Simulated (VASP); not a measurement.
# CoPtO2 (R-3m) in VASP: notebook, part 2 of 2

VASP 6.6.1. Earlier steps stand in the parts before.

**5. Single point, PBE, collinear spin, ferromagnetic start (7.18 Å³/atom)**

This run uses another cell than the first one, of 7.18 Å³/atom.

INCAR

```
ALGO = Normal
EDIFF = 1E-6
ENCUT = 600
GGA = PE
GGA_COMPAT = F
ISIF = 2
ISMEAR = -1
ISPIN = 2
LASPH = T
LCHARG = F
LMAXMIX = 4
LORBIT = 11
LREAL = F
LWAVE = F
MAGMOM = 2 0.6 0 0
NBANDS = 28
NELM = 200
PREC = Accurate
SIGMA = 0.05
```

KPOINTS

```
k-points
0
Gamma
  12 12 12
```

POSCAR

```
CoPtO2
1.0
    1.2539601111      0.7239742077      5.2736073581
   -1.2539601111      0.7239742077      5.2736073581
    0.0000000000     -1.4479484154      5.2736073581
Co Pt O
1 1 2
Direct
    0.5000000000      0.5000000000      0.5000000000
    0.0000000000      0.0000000000      0.0000000000
    0.8877559700      0.8877559700      0.8877559700
    0.1122440300      0.1122440300      0.1122440300
```

Potentials or basis: VASP PAW PBE potentials, release 64 (Co, Pt, O).

Command:

```
cat potpaw_PBE.64/Co/POTCAR potpaw_PBE.64/Pt/POTCAR potpaw_PBE.64/O/POTCAR > POTCAR
mpirun -np 1 vasp_std > vasp.out
```

OUTCAR:

```text
EDIFF = 1E-6
   ENCUT = 600
   GGA = PE
   ISIF = 2
   ISMEAR = -1
   ISPIN = 2
   LASPH = T
   LORBIT = 11
   LREAL = F
   NELM = 200
   PREC = Accurate

 ion  position               nearest neighbor table
   1  0.500  0.500  0.500-   4 1.68   4 1.68   3 1.68   3 1.68   4 1.68   3 1.68   2 3.01   2 3.01
                             2 3.01   2 3.01   2 3.01   2 3.01
   2  0.000  0.000  0.000-   3 1.78   4 1.78   1 3.01   1 3.01   1 3.01   1 3.01   1 3.01   1 3.01

   3  0.888  0.888  0.888-   1 1.68   1 1.68   1 1.68   2 1.78
   4  0.112  0.112  0.112-   1 1.68   1 1.68   1 1.68   2 1.78

  LATTYP: Found a trigonal (rhomboedric) cell.
 ALAT       =     5.4687740108
 COS(alpha) =     0.8948480128

  Lattice vectors:

 A1 = (   1.2539601111,   0.7239742077,   5.2736073581)
 A2 = (  -1.2539601111,   0.7239742077,   5.2736073581)
 A3 = (   0.0000000000,  -1.4479484154,   5.2736073581)

Analysis of symmetry for initial positions (statically):
=====================================================================
 Subroutine PRICEL returns:
 Original cell was already a primitive cell.

 Routine SETGRP: Setting up the symmetry group for a
 trigonal (rhombohedral) supercell.

 Subroutine GETGRP returns: Found 12 space group operations
 (whereof 12 operations were pure point group operations)
 out of a pool of 12 trial point group operations.

The static configuration has the point symmetry D_3d.

Analysis of symmetry for dynamics (positions and initial velocities):
=====================================================================
 Subroutine PRICEL returns:
 Original cell was already a primitive cell.

 Routine SETGRP: Setting up the symmetry group for a
 trigonal (rhombohedral) supercell.

 Subroutine GETGRP returns: Found 12 space group operations
 (whereof 12 operations were pure point group operations)
 out of a pool of 12 trial point group operations.

The dynamic configuration has the point symmetry D_3d.

Analysis of structural, dynamic, and magnetic symmetry:
=====================================================================
 Subroutine PRICEL returns:
 Original cell was already a primitive cell.

 Routine SETGRP: Setting up the symmetry group for a
 trigonal (rhombohedral) supercell.

 Subroutine GETGRP returns: Found 12 space group operations
 (whereof 12 operations were pure point group operations)
 out of a pool of 12 trial point group operations.

The overall configuration has the point symmetry D_3d.

 Subroutine INISYM returns: Found 12 space group operations
 (whereof 12 operations are pure point group operations),
 and found     1 'primitive' translations

----------------------------------------------------------------------------------------

                                     Primitive cell

  volume of cell :      28.7254

  direct lattice vectors                    reciprocal lattice vectors
     1.253960111  0.723974208  5.273607358     0.398736766  0.230210779  0.063207841
    -1.253960111  0.723974208  5.273607358    -0.398736766  0.230210779  0.063207841
[... 87 lines left out ...]
   ENCUT  =  600.0 eV  44.10 Ry    6.64 a.u.  10.92 10.92 10.92*2*pi/ulx,y,z
   NELM   =    200;   NELMIN=  2; NELMDL= -5     # of ELM steps
   EDIFF  = 0.1E-05   stopping-criterion for ELM
   LREAL  =      F    real-space projection
   EDIFFG = 0.1E-04   stopping-criterion for IOM
   NSW    =      0    number of steps for IOM
   IBRION =     -1    ionic relax: 0-MD 1-quasi-New 2-CG
   NFREE  =      0    steps in history (QN), initial steepest desc. (CG)
   ISIF   =      2    stress and relaxation
   ISYM   =      2    0-nonsym 1-usesym 2-fastsym
   POTIM  = 0.5000    time-step for ionic-motion
   TEBEG  =    0.0;   TEEND  =   0.0 temperature during run
   PSTRESS=    0.0 pullay stress
   NELECT =      31.0000    total number of electrons
   NUPDOWN=      -1.0000    fix difference up-down
   EMIN   =  10.00;   EMAX   =-10.00  energy-range for DOS
   EFERMI =   0.00;   METHOD = LEGACY
   ISMEAR =    -1;   SIGMA  =   0.05  broadening in eV -4-tet -1-fermi 0-gaus
   EFERMI_NEDOS =   21; number of points for ismear=-14 and -15
   IALGO  =     38    algorithm
   IMIX   =      4    mixing-type and parameters
     AMIX     =   0.40;   BMIX     =  1.00
     AMIX_MAG =   1.60;   BMIX_MAG =  1.00
  volume/ion in A,a.u.               =       7.18        48.46
  Fermi-wavevector in a.u.,A,eV,Ry     =   1.679217  3.173260 38.365288  2.819769
  Thomas-Fermi vector in A             =   2.763168
   LORBIT       =     11    0 simple, 1 ext, 2 COOP (PROOUT), +10 PAW based schemes
   GGA     = PE    functional components
   LHFCALC =     F    Hartree Fock is set to
   AEXX    =    0.0000 exact exchange contribution
   IVDW    =     0    specifies the selected vdW correction
   LEPSILON=     F    determine dielectric tensor
   LRPA    =     F    only Hartree local field effects (RPA)
 spin polarized calculation
  energy-cutoff  :      600.00
  volume of cell :       28.73
 maximum number of plane-waves:       973
 NGX is ok and might be reduce to    48

 number of electron      31.0000000 magnetization       0.0106013

 number of electron      31.0000000 magnetization      -0.0002884

 Free energy of the ion-electron system (eV)
  ---------------------------------------------------
  ext. energy  EPLUGINS =         0.00000000
  ---------------------------------------------------
  free energy    TOTEN  =       -19.71464434 eV

  energy without entropy =      -19.70732314  energy(sigma->0) =      -19.71098374

 E-fermi :  16.2514     XC(G=0): -14.9108

 val. band max:       16.2490881394   @ k =  -0.3333   0.3333   0.2500
 cond. band min:      16.2556418233   @ k =  -0.2500  -0.3333   0.0833
 fundamental gap:      0.0065536839
 Fermi energy:        16.2514247235

 spin component 1

 k-point     1 :       0.0000    0.0000    0.0000
  band No.  band energies     occupation
      1     -10.3143      1.00000
      2      -6.7753      1.00000
      3       1.6287      1.00000
      4       4.9007      1.00000
      5       5.6773      1.00000
      6       5.6773      1.00000
[... 709 lines left out ...]
     26      34.8424      0.00000
     27      35.9812      0.00000

 [... further k-points ...]

 spin component 2

 k-point     1 :       0.0000    0.0000    0.0000
  band No.  band energies     occupation
      1     -10.3142      1.00000
      2      -6.7752      1.00000
      3       1.6288      1.00000
      4       4.9007      1.00000
      5       5.6775      1.00000
      6       5.6775      1.00000
[... 709 lines left out ...]
     26      34.8425      0.00000
     27      35.9813      0.00000

 [... further k-points ...]

 [bands above 27 left out]

------------------------ aborting loop because EDIFF is reached ----------------------------------------

  FORCE on cell =-STRESS in cart. coord.  units (eV):
  Direction    XX          YY          ZZ          XY          YZ          ZX
  --------------------------------------------------------------------------------------
  -------------------------------------------------------------------------------------
  Total       37.6873651     37.6873651     49.4964642      0.0000000      0.0000000      0.0000000
  in kB     2102.0376934   2102.0376934   2760.6980004      0.0000000      0.0000000      0.0000000
  external PRESSURE =    2321.5911291 kB  Pullay stress =       0.0000000 kB

 VOLUME and BASIS-vectors are now :
 -----------------------------------------------------------------------------
  energy-cutoff  :      600.00
  volume of cell :       28.73
      direct lattice vectors                 reciprocal lattice vectors
     1.253960111  0.723974208  5.273607358     0.398736766  0.230210779  0.063207841
    -1.253960111  0.723974208  5.273607358    -0.398736766  0.230210779  0.063207841
     0.000000000 -1.447948415  5.273607358     0.000000000 -0.460421559  0.063207841

 POSITION                                       TOTAL-FORCE (eV/Angst)
 -----------------------------------------------------------------------------------
      0.00000      0.00000      7.91041        -0.000000      0.000000      0.000000
      0.00000      0.00000      0.00000         0.000000      0.000000     -0.000000
      0.00000      0.00000     14.04503         0.000000      0.000000      0.835427
      0.00000      0.00000      1.77579         0.000000     -0.000000     -0.835427
 -----------------------------------------------------------------------------------
    total drift:                               -0.000000      0.000000     -0.000000

  FREE ENERGIE OF THE ION-ELECTRON SYSTEM (eV)
  ---------------------------------------------------
  free  energy   TOTEN  =       -19.7146443417 eV

  energy  without entropy=      -19.7073231392  energy(sigma->0) =      -19.71098374

 total charge

# of ion       s       p       d       tot
------------------------------------------
    1        0.692   1.323   8.051  10.066
    2        0.914   1.191   8.498  10.603
    3        1.573   3.761   0.000   5.334
    4        1.573   3.761   0.000   5.334
--------------------------------------------------
tot          4.753  10.036  16.549  31.338

 magnetization (x)

# of ion       s       p       d       tot
------------------------------------------
    1        0.000   0.000   0.000   0.000
    2        0.000   0.000  -0.000  -0.000
    3       -0.000  -0.000   0.000  -0.000
    4       -0.000  -0.000   0.000  -0.000
--------------------------------------------------
tot          0.000   0.000  -0.000  -0.000
```

It took 35 min on 1 thread of Oxide Virtual Turin-like, shared host; peak memory 0.56 GiB.

What came out:

| Item | Value |
| --- | --- |
| Free energy | -19.7146 eV |
| Pressure | 232.2 GPa |
| Largest force | 0.835 eV/Å |
| Net moment | 0.00 μB per cell |

Forces in eV/Å, atoms in the order of the input:
```
Co   0.000  0.000  0.000
Pt   0.000  0.000  0.000
O    0.000  0.000  0.835
O    0.000  0.000 -0.835
```

Caveat: the stress differs along the axes, from 210 to 276 GPa; the moments typed at the start vanished in this run; spin-orbit coupling is left out, which moves the levels of the heavy elements; semilocal functionals often make such compounds metallic where correlation or magnetic order opens a gap, which also shifts bond lengths. With open d or f shells a metallic result of PBE can be an artefact of self-interaction; +U or a hybrid may open a gap.
